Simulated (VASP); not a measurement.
# BaTiO3 (Pm-3m) in VASP: further runs

BaTiO3 is run at these levels: PBE; tasks: single point.

Program: VASP 6.6.1. These are calculated values, not measurements. Logs are shortened: lines on timing, memory, paths and dates and some standing lists are left out, and cuts for length are marked.

### 1 The cell of the first run

The structure is cubic, space group Pm-3m (No. 221). The conventional cell has a = 4.072 Å, b = 4.072 Å, c = 4.072 Å, α = 90.00°, β = 90.00°, γ = 90.00°. Ba (site symmetry m-3m) has 12 O at 2.88 Å and 8 Ti at 3.53 Å within 3.8 Å. Within 2.7 Å of Ti (site symmetry m-3m) lie 6 O at 2.04 Å. Within 2.7 Å of O (site symmetry 4/mmm) lie 2 Ti at 2.04 Å.

### 2 Single point, PBE

File INCAR:

```
SYSTEM = BaTiO3
ALGO = Normal ; EDIFF = 1E-6
ENCUT = 1340 ; GGA = PE
GGA_COMPAT = .False. ; ISIF = 2
ISMEAR = 0 ; LASPH = .True.
LCHARG = .False. ; LREAL = .False.
LWAVE = .False. ; NBANDS = 28
NELM = 120 ; PREC = Accurate
SIGMA = 0.01
```

File KPOINTS:

```
k-points
0
Gamma
  6 6 6
  0 0 0
```

File POSCAR:

```
BaTiO3
1.0
    4.0716838054      0.0000000000      0.0000000000
    0.0000000000      4.0716838054      0.0000000000
    0.0000000000      0.0000000000      4.0716838054
Ba Ti O
1 1 3
Direct
    0.5000000000      0.5000000000      0.5000000000
    0.0000000000      0.0000000000      0.0000000000
    0.5000000000      0.0000000000      0.0000000000
    0.0000000000      0.5000000000      0.0000000000
    0.0000000000      0.0000000000      0.5000000000
```

Potentials or basis: VASP PAW PBE potentials, release 64 (Ba_sv, Ti_sv, O_h).

Command:

```
$ cat potpaw_PBE.64/Ba_sv/POTCAR potpaw_PBE.64/Ti_sv/POTCAR potpaw_PBE.64/O_h/POTCAR > POTCAR
$ mpirun -np 1 vasp_std > vasp.out
```

OUTCAR:

```text
SYSTEM = BaTiO3
   EDIFF = 1E-6
   ENCUT = 1340
   GGA = PE
   ISIF = 2
   ISMEAR = 0
   LASPH = .True.
   LREAL = .False.
   NELM = 120
   PREC = Accurate

 ion  position               nearest neighbor table
   1  0.500  0.500  0.500-   3 2.88   4 2.88   5 2.88   3 2.88   4 2.88   3 2.88   5 2.88   3 2.88
                             4 2.88   5 2.88   4 2.88   5 2.88   2 3.53   2 3.53   2 3.53   2 3.53
   2  0.000  0.000  0.000-   3 2.04   4 2.04   5 2.04   5 2.04   4 2.04   3 2.04   1 3.53   1 3.53
                             1 3.53   1 3.53   1 3.53   1 3.53   1 3.53   1 3.53
   3  0.500  0.000  0.000-   2 2.04   2 2.04   1 2.88   1 2.88   1 2.88   1 2.88
   4  0.000  0.500  0.000-   2 2.04   2 2.04   1 2.88   1 2.88   1 2.88   1 2.88
   5  0.000  0.000  0.500-   2 2.04   2 2.04   1 2.88   1 2.88   1 2.88   1 2.88

  LATTYP: Found a simple cubic cell.
 ALAT       =     4.0716838054

  Lattice vectors:

 A1 = (   4.0716838054,   0.0000000000,   0.0000000000)
 A2 = (   0.0000000000,   4.0716838054,   0.0000000000)
 A3 = (   0.0000000000,   0.0000000000,   4.0716838054)

Analysis of symmetry for initial positions (statically):
=====================================================================
 Subroutine PRICEL returns:
 Original cell was already a primitive cell.

 Routine SETGRP: Setting up the symmetry group for a
 simple cubic supercell.

 Subroutine GETGRP returns: Found 48 space group operations
 (whereof 48 operations were pure point group operations)
 out of a pool of 48 trial point group operations.

The static configuration has the point symmetry O_h .

Analysis of symmetry for dynamics (positions and initial velocities):
=====================================================================
 Subroutine PRICEL returns:
 Original cell was already a primitive cell.

 Routine SETGRP: Setting up the symmetry group for a
 simple cubic supercell.

 Subroutine GETGRP returns: Found 48 space group operations
 (whereof 48 operations were pure point group operations)
 out of a pool of 48 trial point group operations.

The dynamic configuration has the point symmetry O_h .

 Subroutine INISYM returns: Found 48 space group operations
 (whereof 48 operations are pure point group operations),
 and found     1 'primitive' translations

----------------------------------------------------------------------------------------

                                     Primitive cell

  volume of cell :      67.5029

  direct lattice vectors                    reciprocal lattice vectors
     4.071683805  0.000000000  0.000000000     0.245598639  0.000000000  0.000000000
     0.000000000  4.071683805  0.000000000     0.000000000  0.245598639  0.000000000
     0.000000000  0.000000000  4.071683805     0.000000000  0.000000000  0.245598639

  length of vectors
     4.071683805  4.071683805  4.071683805     0.245598639  0.245598639  0.245598639

  position of ions in fractional coordinates (direct lattice)
     0.500000000  0.500000000  0.500000000
     0.000000000  0.000000000  0.000000000
     0.500000000  0.000000000  0.000000000
     0.000000000  0.500000000  0.000000000
     0.000000000  0.000000000  0.500000000

  ion indices of the primitive-cell ions
   primitive index   ion index
                 1           1
                 2           2
                 3           3
                 4           4
                 5           5

----------------------------------------------------------------------------------------

 KPOINTS: k-points

Automatic generation of k-mesh.
 Grid dimensions read from file:
 generate k-points for:    6    6    6

 Generating k-lattice:

  Cartesian coordinates                     Fractional coordinates (reciprocal lattice)
     0.040933106  0.000000000  0.000000000     0.166666667  0.000000000  0.000000000
     0.000000000  0.040933106  0.000000000     0.000000000  0.166666667  0.000000000
     0.000000000  0.000000000  0.040933106     0.000000000  0.000000000  0.166666667

  Length of vectors
     0.040933106  0.040933106  0.040933106

  Shift w.r.t. Gamma in fractional coordinates (k-lattice)
     0.000000000  0.000000000  0.000000000

 Subroutine IBZKPT returns following result:
 ===========================================

 Found     20 irreducible k-points:

 Following reciprocal coordinates:
            Coordinates               Weight
  0.000000  0.000000  0.000000      1.000000
  0.166667  0.000000  0.000000      6.000000
  0.333333  0.000000  0.000000      6.000000
  0.500000  0.000000  0.000000      3.000000
  0.166667  0.166667  0.000000     12.000000
  0.333333  0.166667  0.000000     24.000000
[... 12 lines left out ...]
  0.500000  0.500000  0.333333      6.000000
  0.500000  0.500000  0.500000      1.000000
   k-points           NKPTS =     20   k-points in BZ     NKDIM =     20   number of bands    NBANDS=     28
   number of dos      NEDOS =    301   number of ions     NIONS =      5
   total plane-waves  NPLWV = 125000
   dimension x,y,z NGX =    50 NGY =   50 NGZ =   50
   dimension x,y,z NGXF=   100 NGYF=  100 NGZF=  100
   ions per type =               1   1   3
   NGX,Y,Z   is equivalent  to a cutoff of  20.41, 20.41, 20.41 a.u.
   NGXF,Y,Z  is equivalent  to a cutoff of  40.83, 40.83, 40.83 a.u.
 SYSTEM =  BaTiO3
   PREC   = accura    normal or accurate (medium, high low for compatibility)
   ISTART =      0    job   : 0-new  1-cont  2-samecut
   ICHARG =      2    charge: 1-file 2-atom 10-const
   ISPIN  =      1    spin polarized calculation?
   LNONCOLLINEAR =      F non collinear calculations
   LSORBIT =      F    spin-orbit coupling
   LASPH  =      T    aspherical Exc in radial PAW
   ENCUT  = 1340.0 eV  98.49 Ry    9.92 a.u.  12.15 12.15 12.15*2*pi/ulx,y,z
   NELM   =    120;   NELMIN=  2; NELMDL= -5     # of ELM steps
   EDIFF  = 0.1E-05   stopping-criterion for ELM
   LREAL  =      F    real-space projection
[... 7 lines left out ...]
   TEBEG  =    0.0;   TEEND  =   0.0 temperature during run
   PSTRESS=    0.0 pullay stress
   NELECT =      40.0000    total number of electrons
   NUPDOWN=      -1.0000    fix difference up-down
   EMIN   =  10.00;   EMAX   =-10.00  energy-range for DOS
   EFERMI =   0.00;   METHOD = LEGACY
   ISMEAR =     0;   SIGMA  =   0.01  broadening in eV -4-tet -1-fermi 0-gaus
   EFERMI_NEDOS =   21; number of points for ismear=-14 and -15
   IALGO  =     38    algorithm
   IMIX   =      4    mixing-type and parameters
     AMIX     =   0.40;   BMIX     =  1.00
     AMIX_MAG =   1.60;   BMIX_MAG =  1.00
  volume/ion in A,a.u.               =      13.50        91.11
  Fermi-wavevector in a.u.,A,eV,Ry     =   1.375057  2.598481 25.725657  1.890782
  Thomas-Fermi vector in A             =   2.500428
   LORBIT       =      0    0 simple, 1 ext, 2 COOP (PROOUT), +10 PAW based schemes
   GGA     = PE    functional components
   LHFCALC =     F    Hartree Fock is set to
   AEXX    =    0.0000 exact exchange contribution
   IVDW    =     0    specifies the selected vdW correction
   LEPSILON=     F    determine dielectric tensor
   LRPA    =     F    only Hartree local field effects (RPA)
 non-spin polarized calculation
 Gauss-broadening in eV      SIGMA  =   0.01
  energy-cutoff  :     1340.00
  volume of cell :       67.50
 maximum number of plane-waves:      7571
 NGX is ok and might be reduce to    50

 number of electron      40.0000003 magnetization

 Free energy of the ion-electron system (eV)
  ---------------------------------------------------
  ext. energy  EPLUGINS =         0.00000000
  ---------------------------------------------------
  free energy    TOTEN  =       -39.98663128 eV

  energy without entropy =      -39.98663128  energy(sigma->0) =      -39.98663128

 E-fermi :   4.0012     XC(G=0): -10.9946

 val. band max:        3.7831606284   @ k =   0.5000   0.5000   0.5000
 cond. band min:       5.4286307397   @ k =   0.0000   0.0000   0.0000
 fundamental gap:      1.6454701113
 Fermi energy:         4.0012103315

 k-point     1 :       0.0000    0.0000    0.0000
  band No.  band energies     occupation
      1     -53.0642      2.00000
      2     -29.2491      2.00000
      3     -29.2491      2.00000
      4     -29.2491      2.00000
      5     -21.1535      2.00000
      6     -12.9829      2.00000
[... 20 lines left out ...]
     27       8.7812      0.00000
     28      10.6269      0.00000

 k-point     2 :       0.1667    0.0000    0.0000
  band No.  band energies     occupation
      1     -53.0640      2.00000
      2     -29.2591      2.00000
      3     -29.2487      2.00000
      4     -29.2487      2.00000
      5     -21.1314      2.00000
      6     -12.9889      2.00000
[... 20 lines left out ...]
     27       9.2795      0.00000
     28      11.2660      0.00000

 k-point     3 :       0.3333    0.0000    0.0000
  band No.  band energies     occupation
      1     -53.0637      2.00000
      2     -29.2791      2.00000
      3     -29.2480      2.00000
      4     -29.2480      2.00000
      5     -21.0865      2.00000
      6     -13.0677      2.00000
[... 20 lines left out ...]
     27      10.4198      0.00000
     28      11.8433      0.00000

 k-point     4 :       0.5000    0.0000    0.0000
  band No.  band energies     occupation
      1     -53.0635      2.00000
      2     -29.2890      2.00000
      3     -29.2476      2.00000
      4     -29.2476      2.00000
      5     -21.0637      2.00000
      6     -13.1280      2.00000
[... 20 lines left out ...]
     27      11.1032      0.00000
     28      11.7724      0.00000

 k-point     5 :       0.1667    0.1667    0.0000
  band No.  band energies     occupation
      1     -53.0639      2.00000
      2     -29.2589      2.00000
      3     -29.2585      2.00000
      4     -29.2484      2.00000
      5     -21.1111      2.00000
      6     -12.9627      2.00000
[... 20 lines left out ...]
     27       9.7659      0.00000
     28      11.5550      0.00000

 k-point     6 :       0.3333    0.1667    0.0000
  band No.  band energies     occupation
      1     -53.0635      2.00000
      2     -29.2785      2.00000
      3     -29.2579      2.00000
      4     -29.2476      2.00000
      5     -21.0697      2.00000
      6     -12.9795      2.00000
[... 339 lines left out ...]
      5     -20.9922      2.00000
      6     -12.5084      2.00000
[... 20 lines left out ...]
     27      11.3353      0.00000
     28      11.3353      0.00000

 k-point    18 :       0.5000    0.3333    0.3333
  band No.  band energies     occupation
      1     -53.0624      2.00000
      2     -29.2858      2.00000
      3     -29.2757      2.00000
      4     -29.2755      2.00000
      5     -20.9775      2.00000
      6     -12.4097      2.00000
[... 20 lines left out ...]
     27      11.1929      0.00000
     28      11.1975      0.00000

 k-point    19 :       0.5000    0.5000    0.3333
  band No.  band energies     occupation
      1     -53.0622      2.00000
      2     -29.2853      2.00000
      3     -29.2853      2.00000
      4     -29.2752      2.00000
      5     -20.9637      2.00000
      6     -12.2543      2.00000
[... 20 lines left out ...]
     27      10.8945      0.00000
     28      10.9154      0.00000

 k-point    20 :       0.5000    0.5000    0.5000
  band No.  band energies     occupation
      1     -53.0621      2.00000
      2     -29.2848      2.00000
      3     -29.2848      2.00000
      4     -29.2848      2.00000
      5     -20.9505      2.00000
      6     -12.1302      2.00000
[... 20 lines left out ...]
     27      10.9155      0.00000
     28      10.9155      0.00000

------------------------ aborting loop because EDIFF is reached ----------------------------------------

  FORCE on cell =-STRESS in cart. coord.  units (eV):
  Direction    XX          YY          ZZ          XY          YZ          ZX
  --------------------------------------------------------------------------------------
  -------------------------------------------------------------------------------------
  Total       -1.8882050     -1.8882050     -1.8882050     -0.0000000      0.0000000      0.0000000
  in kB      -44.8164635    -44.8164635    -44.8164635     -0.0000000      0.0000000      0.0000000
  external PRESSURE =     -44.8164635 kB  Pullay stress =       0.0000000 kB

 VOLUME and BASIS-vectors are now :
 -----------------------------------------------------------------------------
  energy-cutoff  :     1340.00
  volume of cell :       67.50
      direct lattice vectors                 reciprocal lattice vectors
     4.071683805  0.000000000  0.000000000     0.245598639  0.000000000  0.000000000
     0.000000000  4.071683805  0.000000000     0.000000000  0.245598639  0.000000000
     0.000000000  0.000000000  4.071683805     0.000000000  0.000000000  0.245598639

 POSITION                                       TOTAL-FORCE (eV/Angst)
 -----------------------------------------------------------------------------------
      2.03584      2.03584      2.03584         0.000000      0.000000      0.000000
      0.00000      0.00000      0.00000         0.000000      0.000000      0.000000
      2.03584      0.00000      0.00000         0.000000      0.000000      0.000000
      0.00000      2.03584      0.00000         0.000000      0.000000      0.000000
      0.00000      0.00000      2.03584         0.000000      0.000000      0.000000
 -----------------------------------------------------------------------------------
    total drift:                                0.000000      0.000000     -0.000000

  FREE ENERGIE OF THE ION-ELECTRON SYSTEM (eV)
  ---------------------------------------------------
  free  energy   TOTEN  =       -39.9866312822 eV

  energy  without entropy=      -39.9866312822  energy(sigma->0) =      -39.98663128
```

Wall time 5.1 min (1 thread of AMD EPYC 7R43 (Zen 3), shared host); peak memory 0.41 GiB.

Results:

- Free energy: -39.9866 eV
- Pressure: -4.5 GPa
- Band gap on the k mesh: 1.65 eV (least direct gap 1.83 eV)

Caveat: the cell stands under tension; spin-orbit coupling is left out, which moves the levels of the heavy elements. A k mesh can miss the band edges.

### 3 Single point, PBE

This run uses another cell than the first one, of 13.82 Å³/atom.

File INCAR:

```
SYSTEM = BaTiO3
  PREC = Accurate
  ENCUT = 1340
  EDIFF = 1E-6
  ISMEAR = 0
  SIGMA = 0.01
  LREAL = .FALSE.
  LASPH = .TRUE.
  NELM = 120
  ALGO = Normal
  ISIF = 2
  LWAVE = .FALSE.
  LCHARG = .FALSE.
  GGA = PE
  NBANDS = 28
  GGA_COMPAT = .FALSE.
```

File KPOINTS:

```
Automatic mesh
0
G
  6 6 6
  0 0 0
```

Edit POSCAR of step 2 so:

```diff
@@ -2,5 +2,5 @@
 1.0
-    4.0716838054      0.0000000000      0.0000000000
-    0.0000000000      4.0716838054      0.0000000000
-    0.0000000000      0.0000000000      4.0716838054
+    4.1037456279      0.0000000000      0.0000000000
+    0.0000000000      4.1037456279      0.0000000000
+    0.0000000000      0.0000000000      4.1037456279
 Ba Ti O
```

Potentials or basis: VASP PAW PBE potentials, release 64 (Ba_sv, Ti_sv, O_h).

Command:

```
$ cat potpaw_PBE.64/Ba_sv/POTCAR potpaw_PBE.64/Ti_sv/POTCAR potpaw_PBE.64/O_h/POTCAR > POTCAR
$ mpirun -np 1 vasp_std > vasp.out
```

OUTCAR:

```text
SYSTEM = BaTiO3
   PREC = Accurate
   ENCUT = 1340
   EDIFF = 1E-6
   ISMEAR = 0
   LREAL = .FALSE.
   LASPH = .TRUE.
   NELM = 120
   ISIF = 2
   GGA = PE

 ion  position               nearest neighbor table
   1  0.500  0.500  0.500-   3 2.90   4 2.90   5 2.90   3 2.90   4 2.90   3 2.90   5 2.90   3 2.90
                             4 2.90   5 2.90   4 2.90   5 2.90   2 3.55   2 3.55   2 3.55   2 3.55
   2  0.000  0.000  0.000-   3 2.05   4 2.05   5 2.05   5 2.05   4 2.05   3 2.05   1 3.55   1 3.55
                             1 3.55   1 3.55   1 3.55   1 3.55   1 3.55   1 3.55
[... 821 lines left out ...]
  -------------------------------------------------------------------------------------
  Total       -3.2913461     -3.2913461     -3.2913461     -0.0000000     -0.0000000      0.0000000
  in kB      -76.3032158    -76.3032158    -76.3032158     -0.0000000     -0.0000000      0.0000000
  external PRESSURE =     -76.3032158 kB  Pullay stress =       0.0000000 kB

 VOLUME and BASIS-vectors are now :
 -----------------------------------------------------------------------------
  energy-cutoff  :     1340.00
  volume of cell :       69.11
      direct lattice vectors                 reciprocal lattice vectors
     4.103745628  0.000000000  0.000000000     0.243679821  0.000000000  0.000000000
     0.000000000  4.103745628  0.000000000     0.000000000  0.243679821  0.000000000
     0.000000000  0.000000000  4.103745628     0.000000000  0.000000000  0.243679821

 POSITION                                       TOTAL-FORCE (eV/Angst)
 -----------------------------------------------------------------------------------
      2.05187      2.05187      2.05187         0.000000      0.000000      0.000000
      0.00000      0.00000      0.00000         0.000000      0.000000      0.000000
      2.05187      0.00000      0.00000         0.000000      0.000000      0.000000
      0.00000      2.05187      0.00000         0.000000      0.000000      0.000000
      0.00000      0.00000      2.05187         0.000000      0.000000      0.000000
 -----------------------------------------------------------------------------------
    total drift:                                0.000000      0.000000     -0.000000

  FREE ENERGIE OF THE ION-ELECTRON SYSTEM (eV)
  ---------------------------------------------------
  free  energy   TOTEN  =       -39.9279775284 eV

  energy  without entropy=      -39.9279775284  energy(sigma->0) =      -39.92797753
```

stdout:

```text
POSCAR found type information on POSCAR BaTiO
 POSCAR found :  3 types and       5 ions
 scaLAPACK will be used
 LDA part: xc-table for (Slater+PW92), standard interpolation
 POSCAR, INCAR and KPOINTS ok, starting setup
 FFT: planning ... GRIDC
 FFT: planning ... GRID_SOFT
 FFT: planning ... GRID
 WAVECAR not read
 entering main loop
```

It took 3.7 min on 1 thread of Intel Xeon 6975P-C (Granite Rapids), shared host; peak memory 0.44 GiB.

Results:

```yaml
Free_energy: -39.9280 eV
Pressure: -7.6 GPa
Band_gap_on_the_k_mesh: 1.60 eV (least direct gap 1.80 eV)
```

Caveat: the cell stands under tension; spin-orbit coupling is left out, which moves the levels of the heavy elements.
